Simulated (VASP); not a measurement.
Here is a VASP 6.6.1 calculation.

File INCAR:

```
PREC = Accurate
ENCUT = 500
EDIFF = 1E-6
ISMEAR = -1
SIGMA = 0.03
LREAL = False
LASPH = True
NELM = 120
ALGO = Normal
ISIF = 2
LWAVE = False
LCHARG = False
GGA = PE
NBANDS = 15
GGA_COMPAT = False
```

Contents of KPOINTS:

```
regular mesh
0
Gamma
  7 7 7
```

The input POSCAR:

```
KCl
1.0
    0.0000000000      3.1561000000      3.1561000000
    3.1561000000      0.0000000000      3.1561000000
    3.1561000000      3.1561000000      0.0000000000
K Cl
1 1
Direct
    0.0000000000      0.0000000000      0.0000000000
    0.4809891955      0.5190108045      0.5190108045
```

Potentials or basis: VASP PAW PBE potentials, release 64 (K_sv, Cl).

Launch:

```sh
$ cat potpaw_PBE.64/K_sv/POTCAR potpaw_PBE.64/Cl/POTCAR > POTCAR
$ mpirun -np 1 vasp_std > vasp.out
```

Q: Predict the band gap on the k mesh.

A: 5.16 eV.

Q: Predict the pressure.

A: 0.7 GPa.

Q: Predict the largest force.

A: 0.162 eV/Å.

Stress tensor (GPa, compression positive):
```
0.94 0.00 0.00
0.00 0.57 0.00
0.00 0.00 0.57
```

Caveat: the cell differs from its parent crystal (atom 2 (Cl) moved by [0.12, 0.0, 0.0] A). A k mesh can miss the band edges.

The PBE single point behind this (2 atoms in its input) needed 29 s on one MPI rank of Intel Xeon Platinum 8259CL (Skylake/Cascade Lake). The host was shared with other jobs.
